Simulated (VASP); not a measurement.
# AlGaAs2 (P1) in VASP: single point with PBE

Aim: the single point of AlGaAs2 with PBE.

All numbers are computed with VASP 6.6.1; they aren't measurements. Logs are shortened: lines on timing, memory, paths and dates and some standing lists are left out, and cuts for length are marked.

### 1 The cell of the first run

The typed cell holds 20 atoms: a = 7.029 Å, b = 7.033 Å, c = 10.724 Å, α = 83.67°, β = 70.86°, γ = 70.36°.

### 2 Single point, PBE

The input, INCAR:

```
  ALGO = Normal
  EDIFF = 1E-6
  ENCUT = 520
  GGA = PE
  ISIF = 2
  ISMEAR = 0
  ISYM = 0
  LASPH = T
  LCHARG = F
  LREAL = Auto
  LWAVE = F
  NBANDS = 81
  NELM = 60
  PREC = Accurate
  SIGMA = 0.1
```

The input, KPOINTS:

```
k-points
0
Gamma
  3 3 2
```

The input, POSCAR:

```
AlGaAs2
1.0
    2.8634080094      2.8631047257      5.7460304820
   -2.8653629337     -2.8653965072      5.7481713234
    8.5959852549     -5.7323929236      2.8732228929
Al Ga As
5 5 10
Direct
    0.4001427109      0.9991405177      0.2002449665
    0.3006035799      0.4989452956      0.3997485655
    0.8001454027      0.9994083328      0.3997564260
    0.7000769800      0.4988584997      0.5995819688
    0.9000830019      0.4990949781      0.2003231328
    0.1999385534      0.9989633157      0.5999103086
    0.1000929401      0.4983562998      0.7999119547
    0.5994591110      0.9989643556      0.7998516268
    0.0000106306      0.9988946737     -0.0000566094
    0.4998821344      0.4987361242      0.9998544320
    0.5763114026      0.8732378935      0.5991606416
    0.4760465043      0.3743572856      0.7993354401
    0.9751875561      0.8738148993      0.7999982652
    0.3754852011      0.8742342379      0.0006056225
    0.7745684069      0.8735408401      0.2006586993
    0.6752863639      0.3739313656      0.3998411268
    0.1751179517      0.8734656582      0.3993279676
    0.0749343123      0.3746840061      0.5992055648
    0.8753430635      0.3744604351      0.0006949601
    0.2746468406      0.3735129485      0.2006410160
```

Potentials or basis: VASP PAW PBE potentials, release 64 (Al, Ga_d, As).

Command:

```bash
$ cat potpaw_PBE.64/Al/POTCAR potpaw_PBE.64/Ga_d/POTCAR potpaw_PBE.64/As/POTCAR > POTCAR
$ mpirun -np 1 vasp_std > vasp.out
```

OUTCAR:

```text
EDIFF = 1E-6
   ENCUT = 520
   GGA = PE
   ISIF = 2
   ISMEAR = 0
   ISYM = 0
   LASPH = T
   LREAL = Auto
   NELM = 60
   PREC = Accurate

 ion  position               nearest neighbor table
   1  0.400  0.999  0.200-  14 2.48  20 2.48  15 2.48  17 2.48
   2  0.301  0.499  0.400-  20 2.48  18 2.48  17 2.48  16 2.48
   3  0.800  0.999  0.400-  15 2.48  11 2.48  16 2.48  17 2.48
   4  0.700  0.499  0.600-  12 2.48  11 2.48  18 2.48  16 2.48
   5  0.900  0.499  0.200-  19 2.48  15 2.48  16 2.48  20 2.48
   6  0.200  0.999  0.600-  13 2.48  18 2.49  11 2.49  17 2.49
[... 12 lines left out ...]
  19  0.875  0.374  0.001-   5 2.48   7 2.48   9 2.49  10 2.49
  20  0.275  0.374  0.201-   1 2.48   2 2.48   5 2.48  10 2.49

IMPORTANT INFORMATION: All symmetrisations will be switched off!
NOSYMM: (Re-)initialisation of all symmetry stuff for point group C_1.

----------------------------------------------------------------------------------------

                                     Primitive cell

  volume of cell :     471.7289

  direct lattice vectors                    reciprocal lattice vectors
     2.863408009  2.863104726  5.746030482     0.052398432  0.122197357  0.087033663
    -2.865362934 -2.865396507  5.748171323    -0.087263774 -0.087265346  0.086968145
     8.595985255 -5.732392924  2.873222893     0.069790665 -0.069793951 -0.000002046

  length of vectors
     7.029462312  7.032942162 10.724117722     0.158910818  0.150975711  0.098701229

  position of ions in fractional coordinates (direct lattice)
     0.400142711  0.999140518  0.200244967
     0.300603580  0.498945296  0.399748565
     0.800145403  0.999408333  0.399756426
     0.700076980  0.498858500  0.599581969
     0.900083002  0.499094978  0.200323133
     0.199938553  0.998963316  0.599910309
[... 12 lines left out ...]
     0.875343063  0.374460435  0.000694960
     0.274646841  0.373512949  0.200641016

  ion indices of the primitive-cell ions
   primitive index   ion index
                 1           1
                 2           2
                 3           3
                 4           4
                 5           5
                 6           6
[... 12 lines left out ...]
                19          19
                20          20

----------------------------------------------------------------------------------------

 KPOINTS: k-points

Automatic generation of k-mesh.
 Grid dimensions read from file:
[... 53 lines left out ...]
   NSW    =      0    number of steps for IOM
   IBRION =     -1    ionic relax: 0-MD 1-quasi-New 2-CG
   NFREE  =      0    steps in history (QN), initial steepest desc. (CG)
   ISIF   =      2    stress and relaxation
   ISYM   =      0    0-nonsym 1-usesym 2-fastsym
   POTIM  = 0.5000    time-step for ionic-motion
   TEBEG  =    0.0;   TEEND  =   0.0 temperature during run
   PSTRESS=    0.0 pullay stress
   NELECT =     130.0000    total number of electrons
   NUPDOWN=      -1.0000    fix difference up-down
   EMIN   =  10.00;   EMAX   =-10.00  energy-range for DOS
   EFERMI =   0.00;   METHOD = LEGACY
   ISMEAR =     0;   SIGMA  =   0.10  broadening in eV -4-tet -1-fermi 0-gaus
   EFERMI_NEDOS =   21; number of points for ismear=-14 and -15
   IALGO  =     38    algorithm
   IMIX   =      4    mixing-type and parameters
     AMIX     =   0.40;   BMIX     =  1.00
     AMIX_MAG =   1.60;   BMIX_MAG =  1.00
  volume/ion in A,a.u.               =      23.59       159.17
  Fermi-wavevector in a.u.,A,eV,Ry     =   1.065349  2.013217 15.442176  1.134968
  Thomas-Fermi vector in A             =   2.200897
   LORBIT       =      0    0 simple, 1 ext, 2 COOP (PROOUT), +10 PAW based schemes
   GGA     = PE    functional components
   LHFCALC =     F    Hartree Fock is set to
   AEXX    =    0.0000 exact exchange contribution
   IVDW    =     0    specifies the selected vdW correction
   LEPSILON=     F    determine dielectric tensor
   LRPA    =     F    only Hartree local field effects (RPA)
 non-spin polarized calculation
 Gauss-broadening in eV      SIGMA  =   0.10
  energy-cutoff  :      520.00
  volume of cell :      471.73
 maximum number of plane-waves:     12724
 NGX is ok and might be reduce to    54
   NGX = 27   NGY = 27   NGZ = 39

 number of electron     130.0000016 magnetization

 Free energy of the ion-electron system (eV)
  ---------------------------------------------------
  ext. energy  EPLUGINS =         0.00000000
  ---------------------------------------------------
  free energy    TOTEN  =       -88.19212188 eV

  energy without entropy =      -88.19212188  energy(sigma->0) =      -88.19212188

 E-fermi :   4.0336     XC(G=0):  -9.1410

 val. band max:        3.5799625376   @ k =   0.0000   0.0000   0.0000
 cond. band min:       4.4742243964   @ k =   0.0000   0.0000   0.0000
 fundamental gap:      0.8942618588
 Fermi energy:         4.0335733079

 k-point     1 :       0.0000    0.0000    0.0000
  band No.  band energies     occupation
      1     -11.0679      2.00000
      2     -11.0493      2.00000
      3     -11.0468      2.00000
      4     -11.0223      2.00000
      5     -11.0206      2.00000
      6     -11.0112      2.00000
[... 789 lines left out ...]
     76       6.8228      0.00000
     77       7.0752      0.00000
 [bands above 77 left out]

------------------------ aborting loop because EDIFF is reached ----------------------------------------

  FORCE on cell =-STRESS in cart. coord.  units (eV):
  Direction    XX          YY          ZZ          XY          YZ          ZX
  --------------------------------------------------------------------------------------
  -------------------------------------------------------------------------------------
  Total        0.6881896      0.7039052      0.0157629      0.0722297      0.0535668      0.0165879
  in kB        2.3373632      2.3907398      0.0535370      0.2453205      0.1819341      0.0563391
  external PRESSURE =       1.5938800 kB  Pullay stress =       0.0000000 kB

 VOLUME and BASIS-vectors are now :
 -----------------------------------------------------------------------------
  energy-cutoff  :      520.00
  volume of cell :      471.73
      direct lattice vectors                 reciprocal lattice vectors
     2.863408009  2.863104726  5.746030482     0.052398432  0.122197357  0.087033663
    -2.865362934 -2.865396507  5.748171323    -0.087263774 -0.087265346  0.086968145
     8.595985255 -5.732392924  2.873222893     0.069790665 -0.069793951 -0.000002046

 POSITION                                       TOTAL-FORCE (eV/Angst)
 -----------------------------------------------------------------------------------
      0.00417     -2.86517      8.61781         0.003940      0.005610      0.023817
      2.86732     -2.86053      5.74387         0.001310      0.000626      0.019936
      2.86378     -2.86436     11.49102         0.002019      0.002700      0.019002
      5.72919     -2.86207      8.61292         0.000546      0.006116      0.020687
      2.86919     -0.00140      8.61636         0.001524      0.002915      0.029122
      2.86693     -5.72890      8.61474         0.002736      0.003804      0.025992
[... 12 lines left out ...]
      1.43947      1.42924      7.18421        -0.002019     -0.002075     -0.027679
      1.44088     -1.43407      4.30163        -0.009887      0.001073     -0.022477
 -----------------------------------------------------------------------------------
    total drift:                               -0.021802     -0.017515      0.018364

  FREE ENERGIE OF THE ION-ELECTRON SYSTEM (eV)
  ---------------------------------------------------
  free  energy   TOTEN  =       -88.1921218765 eV

  energy  without entropy=      -88.1921218765  energy(sigma->0) =      -88.19212188
```

It took 14 min on 1 thread of AMD EPYC 7R43 (Zen 3), shared host; peak memory 0.59 GiB.

Results:

```yaml
Free_energy: -88.1921 eV
Pressure: 0.2 GPa
Largest_force: 0.031 eV/Å
Band_gap_on_the_k_mesh: 0.89 eV, direct
```

Forces in eV/Å, atoms in the order of the input:
```
Al   0.004  0.006  0.024
Al   0.001  0.001  0.020
Al   0.002  0.003  0.019
Al   0.001  0.006  0.021
Al   0.002  0.003  0.029
Ga   0.003  0.004  0.026
Ga   0.002 -0.001  0.018
Ga   0.004  0.003  0.018
Ga   0.003  0.001  0.023
Ga   0.007  0.001  0.023
As   0.003 -0.005 -0.011
As  -0.001  0.003 -0.025
As  -0.004 -0.001 -0.019
As  -0.005 -0.008 -0.026
As  -0.002  0.002 -0.024
As  -0.003 -0.008 -0.024
As  -0.007 -0.005 -0.030
As   0.001 -0.003 -0.011
As  -0.002 -0.002 -0.028
As  -0.010  0.001 -0.022
```

Stress tensor (GPa, compression positive):
```
0.23 0.02 0.01
0.02 0.24 0.02
0.01 0.02 0.01
```

Levels at points of the mesh, in eV from the valence-band top:
| k point | band 61 | band 62 | band 63 | band 64 | band 65 | band 66 | band 67 | band 68 | band 69 | band 70 |
| --- | --- | --- | --- | --- | --- | --- | --- | --- | --- | --- |
| (0.00, 0.00, 0.00) | -0.67 | -0.64 | -0.05 | -0.03 | 0.00 | 0.89 | 1.38 | 1.89 | 2.02 | 2.66 |
| (0.00, 0.00, 0.50) | -0.96 | -0.89 | -0.75 | -0.26 | -0.04 | 1.34 | 1.48 | 1.91 | 2.11 | 2.43 |

A k mesh can miss the band edges. PBE gaps usually lie below the measured ones, often by a third to a half.
